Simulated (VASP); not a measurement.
# K2NaCrPb6 (Fm-3m) in VASP: single point with PBE

Aim: the single point of K2NaCrPb6 with PBE.

Program: VASP 6.6.1. These are calculated values, not measurements. Logs are shortened: lines on timing, memory, paths and dates and some standing lists are left out, and cuts for length are marked.

## 1. The cell of the first run

Symmetry: Fm-3m, No. 225, cubic system. Conventional cell: a = 9.997 Å, b = 9.997 Å, c = 9.997 Å, α = 90.00°, β = 90.00°, γ = 90.00°. Cr (site symmetry m-3m) has 6 Pb at 2.29 Å within 3.0 Å. Pb (site symmetry 4mm) has 1 Cr at 2.29 Å and 1 Na at 2.71 Å within 3.0 Å. K (site symmetry -43m) has 12 Pb at 3.54 Å and 4 Cr at 4.33 Å and 4 Na at 4.33 Å within 4.7 Å. Within 3.6 Å of Na (site symmetry m-3m) lie 6 Pb at 2.71 Å.

## 2. Single point, PBE

INCAR reads:

```
SYSTEM = K2NaCrPb6
PREC = Accurate ; ENCUT = 520
EDIFF = 1E-7 ; ISMEAR = -1
SIGMA = 0.1 ; LREAL = .False.
LASPH = .True. ; NELM = 60
ALGO = Normal ; ISIF = 2
LWAVE = .False. ; LCHARG = .False.
GGA = PE ; NBANDS = 72
```

KPOINTS reads:

```
Automatic mesh
0
Gamma
  6 6 6
  0 0 0
```

POSCAR reads:

```
K2NaCrPb6
1.0
    0.0000000000      4.9986500000      4.9986500000
    4.9986500000      0.0000000000      4.9986500000
    4.9986500000      4.9986500000      0.0000000000
Cr Pb K Na
1 6 2 1
Direct
    0.0000000000      0.0000000000      0.0000000000
    0.7707000000      0.2293000000      0.2293000000
    0.2293000000      0.7707000000      0.2293000000
    0.2293000000      0.7707000000      0.7707000000
    0.7707000000      0.2293000000      0.7707000000
    0.2293000000      0.2293000000      0.7707000000
    0.7707000000      0.7707000000      0.2293000000
    0.2500000000      0.2500000000      0.2500000000
    0.7500000000      0.7500000000      0.7500000000
    0.5000000000      0.5000000000      0.5000000000
```

Potentials or basis: VASP PAW PBE potentials, release 64 (Cr_pv, Pb_d, K_sv, Na_pv).

On the command line:

```sh
cat potpaw_PBE.64/Cr_pv/POTCAR potpaw_PBE.64/Pb_d/POTCAR potpaw_PBE.64/K_sv/POTCAR potpaw_PBE.64/Na_pv/POTCAR > POTCAR
mpirun -np 1 vasp_std > vasp.out
```

OUTCAR:

```text
SYSTEM = K2NaCrPb6
   PREC = Accurate
   ENCUT = 520
   EDIFF = 1E-7
   ISMEAR = -1
   LREAL = .False.
   LASPH = .True.
   NELM = 60
   ISIF = 2
   GGA = PE

 ion  position               nearest neighbor table
   1  0.000  0.000  0.000-   2 2.29   3 2.29   4 2.29   5 2.29   6 2.29   7 2.29
   2  0.771  0.229  0.229-   1 2.29  10 2.71   5 3.24   6 3.24   7 3.24   3 3.24   9 3.54   8 3.54
                             9 3.54   8 3.54   5 3.83   3 3.83   6 3.83   7 3.83
   3  0.229  0.771  0.229-   1 2.29  10 2.71   4 3.24   6 3.24   7 3.24   2 3.24   9 3.54   8 3.54
                             9 3.54   8 3.54   7 3.83   2 3.83   6 3.83   4 3.83
   4  0.229  0.771  0.771-   1 2.29  10 2.71   5 3.24   6 3.24   7 3.24   3 3.24   9 3.54   9 3.54
                             8 3.54   8 3.54   3 3.83   5 3.83   6 3.83   7 3.83
   5  0.771  0.229  0.771-   1 2.29  10 2.71   4 3.24   6 3.24   7 3.24   2 3.24   9 3.54   9 3.54
                             8 3.54   8 3.54   7 3.83   4 3.83   6 3.83   2 3.83
   6  0.229  0.229  0.771-   1 2.29  10 2.71   3 3.24   4 3.24   5 3.24   2 3.24   9 3.54   8 3.54
                             9 3.54   8 3.54   2 3.83   4 3.83   5 3.83   3 3.83
   7  0.771  0.771  0.229-   1 2.29  10 2.71   3 3.24   4 3.24   5 3.24   2 3.24   9 3.54   9 3.54
                             8 3.54   8 3.54   5 3.83   4 3.83   3 3.83   2 3.83
   8  0.250  0.250  0.250-   2 3.54   5 3.54   7 3.54   3 3.54   4 3.54   7 3.54   4 3.54   5 3.54
                             6 3.54   2 3.54   3 3.54   6 3.54
   9  0.750  0.750  0.750-   4 3.54   5 3.54   7 3.54   2 3.54   3 3.54   7 3.54   2 3.54   5 3.54
                             6 3.54   3 3.54   4 3.54   6 3.54
  10  0.500  0.500  0.500-   2 2.71   3 2.71   4 2.71   5 2.71   6 2.71   7 2.71

  LATTYP: Found a face centered cubic cell.
 ALAT       =     9.9973000000

  Lattice vectors:

 A1 = (   0.0000000000,   4.9986500000,   4.9986500000)
 A2 = (   4.9986500000,   0.0000000000,   4.9986500000)
 A3 = (   4.9986500000,   4.9986500000,   0.0000000000)

Analysis of symmetry for initial positions (statically):
=====================================================================
 Subroutine PRICEL returns:
 Original cell was already a primitive cell.

 Routine SETGRP: Setting up the symmetry group for a
 face centered cubic supercell.

 Subroutine GETGRP returns: Found 48 space group operations
 (whereof 48 operations were pure point group operations)
 out of a pool of 48 trial point group operations.

The static configuration has the point symmetry O_h .

Analysis of symmetry for dynamics (positions and initial velocities):
=====================================================================
 Subroutine PRICEL returns:
 Original cell was already a primitive cell.

[... 127 lines left out ...]
   EMIN   =  10.00;   EMAX   =-10.00  energy-range for DOS
   EFERMI =   0.00;   METHOD = LEGACY
   ISMEAR =    -1;   SIGMA  =   0.10  broadening in eV -4-tet -1-fermi 0-gaus
   EFERMI_NEDOS =   21; number of points for ismear=-14 and -15
   IALGO  =     38    algorithm
   IMIX   =      4    mixing-type and parameters
     AMIX     =   0.40;   BMIX     =  1.00
     AMIX_MAG =   1.60;   BMIX_MAG =  1.00
  volume/ion in A,a.u.               =      24.98       168.57
  Fermi-wavevector in a.u.,A,eV,Ry     =   1.285703  2.429626 22.490858  1.653031
  Thomas-Fermi vector in A             =   2.417821
   LORBIT       =      0    0 simple, 1 ext, 2 COOP (PROOUT), +10 PAW based schemes
   GGA     = PE    functional components
   LHFCALC =     F    Hartree Fock is set to
   AEXX    =    0.0000 exact exchange contribution
   IVDW    =     0    specifies the selected vdW correction
   LEPSILON=     F    determine dielectric tensor
   LRPA    =     F    only Hartree local field effects (RPA)
 non-spin polarized calculation
  energy-cutoff  :      520.00
  volume of cell :      249.80
 maximum number of plane-waves:      6754
 NGX is ok and might be reduce to    54

 number of electron     120.9999994 magnetization

 Free energy of the ion-electron system (eV)
  ---------------------------------------------------
  ext. energy  EPLUGINS =         0.00000000
  ---------------------------------------------------
  free energy    TOTEN  =       -25.40951862 eV

  energy without entropy =      -25.08806201  energy(sigma->0) =      -25.24879032

 E-fermi :   6.5799     XC(G=0): -10.0509

 val. band max:        6.5445708462   @ k =  -0.3333   0.1667   0.0000
 cond. band min:       6.5807375473   @ k =   0.3333   0.1667   0.0000
 fundamental gap:      0.0361667011
 Fermi energy:         6.5798557192

 k-point     1 :       0.0000    0.0000    0.0000
  band No.  band energies     occupation
      1     -36.0767      2.00000
      2     -36.0767      2.00000
      3     -36.0767      2.00000
      4     -24.3664      2.00000
      5     -24.3640      2.00000
      6     -17.3246      2.00000
[... 1189 lines left out ...]
     71      10.3931      0.00000
     72      10.6625      0.00000

------------------------ aborting loop because EDIFF is reached ----------------------------------------

  FORCE on cell =-STRESS in cart. coord.  units (eV):
  Direction    XX          YY          ZZ          XY          YZ          ZX
  --------------------------------------------------------------------------------------
  -------------------------------------------------------------------------------------
  Total       38.2262882     38.2262882     38.2262882      0.0000000     -0.0000000      0.0000000
  in kB      245.1797113    245.1797113    245.1797113      0.0000000     -0.0000000      0.0000000
  external PRESSURE =     245.1797113 kB  Pullay stress =       0.0000000 kB

 VOLUME and BASIS-vectors are now :
 -----------------------------------------------------------------------------
  energy-cutoff  :      520.00
  volume of cell :      249.80
      direct lattice vectors                 reciprocal lattice vectors
     0.000000000  4.998650000  4.998650000    -0.100027007  0.100027007  0.100027007
     4.998650000  0.000000000  4.998650000     0.100027007 -0.100027007  0.100027007
     4.998650000  4.998650000  0.000000000     0.100027007  0.100027007 -0.100027007

 POSITION                                       TOTAL-FORCE (eV/Angst)
 -----------------------------------------------------------------------------------
      0.00000      0.00000      0.00000         0.000000     -0.000000     -0.000000
      2.29238      4.99865      4.99865         4.797786     -0.000000     -0.000000
      4.99865      2.29238      4.99865         0.000000      4.797786     -0.000000
      7.70492      4.99865      4.99865        -4.797786     -0.000000     -0.000000
      4.99865      7.70492      4.99865         0.000000     -4.797786     -0.000000
      4.99865      4.99865      2.29238         0.000000     -0.000000      4.797786
      4.99865      4.99865      7.70492         0.000000     -0.000000     -4.797786
      2.49932      2.49932      2.49932         0.000000     -0.000000     -0.000000
      7.49797      7.49797      7.49797         0.000000     -0.000000      0.000000
      4.99865      4.99865      4.99865         0.000000     -0.000000     -0.000000
 -----------------------------------------------------------------------------------
    total drift:                                0.000000      0.000000      0.000000

  FREE ENERGIE OF THE ION-ELECTRON SYSTEM (eV)
  ---------------------------------------------------
  free  energy   TOTEN  =       -25.4095186200 eV

  energy  without entropy=      -25.0880620130  energy(sigma->0) =      -25.24879032
```

OSZICAR:

```text
N       E                     dE             d eps       ncg     rms          rms(c)
DAV:   1     0.170461547476E+04    0.17046E+04   -0.58519E+04  2304   0.202E+03
DAV:   2     0.198498893267E+03   -0.15061E+04   -0.14708E+04  2304   0.602E+02
DAV:   3    -0.118604957315E+02   -0.21036E+03   -0.20542E+03  2528   0.265E+02
DAV:   4    -0.269361477058E+02   -0.15076E+02   -0.14901E+02  2936   0.679E+01
DAV:   5    -0.277968500655E+02   -0.86070E+00   -0.85769E+00  3776   0.136E+01    0.173E+01
DAV:   6    -0.370614637052E+02   -0.92646E+01   -0.79106E+01  3088   0.362E+01    0.289E+01
DAV:   7    -0.257408249575E+02    0.11321E+02   -0.21298E+01  2600   0.189E+01    0.937E+00
DAV:   8    -0.265705982601E+02   -0.82977E+00   -0.12042E+01  3016   0.109E+01    0.130E+01
DAV:   9    -0.253932444507E+02    0.11774E+01   -0.68454E+00  2672   0.104E+01    0.229E+00
DAV:  10    -0.254124456847E+02   -0.19201E-01   -0.34509E-01  3144   0.206E+00    0.847E-01
DAV:  11    -0.254094127600E+02    0.30329E-02   -0.38063E-02  3208   0.103E+00    0.213E-01
DAV:  12    -0.254096006190E+02   -0.18786E-03   -0.28815E-03  3256   0.305E-01    0.124E-01
DAV:  13    -0.254096210799E+02   -0.20461E-04   -0.13128E-03  2880   0.177E-01    0.128E-01
DAV:  14    -0.254095179768E+02    0.10310E-03   -0.29825E-04  3048   0.804E-02    0.190E-02
DAV:  15    -0.254095186472E+02   -0.67042E-06   -0.36535E-05  3536   0.224E-02    0.779E-03
DAV:  16    -0.254095188808E+02   -0.23359E-06   -0.35754E-06  2416   0.698E-03    0.407E-03
DAV:  17    -0.254095186735E+02    0.20736E-06   -0.60137E-07  1920   0.505E-03    0.772E-04
DAV:  18    -0.254095186200E+02    0.53515E-07   -0.54637E-08  1536   0.129E-03
   1 F= -.25409519E+02 E0= -.25248790E+02  d E =-.321457E+00
```

Wall time 10 min (1 thread of Intel Xeon (Emerald Rapids), shared host); peak memory 0.57 GiB.

Results:

- Free energy: -25.4095 eV
- Pressure: 24.5 GPa
- Largest force: 4.798 eV/Å
- Band gap on the k mesh: zero (an odd number of electrons rules out a gap without spin polarisation)

Forces in eV/Å, atoms in the order of the input:
```
Cr   0.000  0.000  0.000
Pb   4.798  0.000  0.000
Pb   0.000  4.798  0.000
Pb  -4.798  0.000  0.000
Pb   0.000 -4.798  0.000
Pb   0.000  0.000  4.798
Pb   0.000  0.000 -4.798
K    0.000  0.000  0.000
K    0.000  0.000  0.000
Na   0.000  0.000  0.000
```

Caveat: the cell stands under pressure; spin-orbit coupling is left out, which moves the levels of the heavy elements; the run has no spin polarisation; forces of over 1 eV/Å act on the atoms, so gaps and moduli don't describe the material at rest.

The gap in the log of VASP goes by the Fermi energy; the results here count the filled bands.